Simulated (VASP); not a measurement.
A run of VASP 6.6.1 is set up as follows.

INCAR

```
PREC = Accurate ; ENCUT = 600
EDIFF = 1E-6 ; ISMEAR = 0
SIGMA = 0.1 ; LREAL = F
LASPH = T ; NELM = 80
ALGO = Normal ; ISIF = 3
LWAVE = F ; LCHARG = F
GGA = PE ; IBRION = 2
NSW = 80 ; EDIFFG = -0.001
```

Contents of KPOINTS:

```
Automatic mesh
0
Gamma
  12 12 2
```

The input POSCAR:

```
Zr5Cl
1.0
    3.2524000583      0.0000000000      0.0000000000
   -1.6262000292      2.8166610737      0.0000000000
    0.0000000000      0.0000000000     14.3484902635
Zr Cl
5 1
Direct
    0.3333333333      0.6666666667      0.1424205991
    0.0000000000      0.0000000000      0.3205599317
    0.3333333333      0.6666666667      0.8575794009
    0.0000000000      0.0000000000      0.6794400683
    0.3333333333      0.6666666667      0.5000000000
    0.0000000000      0.0000000000      0.0000000000
```

Potentials or basis: VASP PAW PBE potentials, release 64 (Zr_sv, Cl).

Command:

```sh
$ cat potpaw_PBE.64/Zr_sv/POTCAR potpaw_PBE.64/Cl/POTCAR > POTCAR
$ mpirun -np 1 vasp_std > vasp.out
```

(1) Predict the space group after relaxing (to 0.1 Å).

(2) Predict the relaxed cell.

(3) Estimate the relaxed volume.

## Answers

(1) P-6m2 (No. 187).

(2) a = 3.253 Å, b = 3.253 Å, c = 14.358 Å, α = 90.00°, β = 90.00°, γ = 120.00°.

(3) 21.93 Å³/atom.

Run time: the PBE cell relaxation behind this (6 atoms in its input) took 49 min (wall time) on one MPI rank of Intel Xeon 8259CL. The host was shared with other jobs.
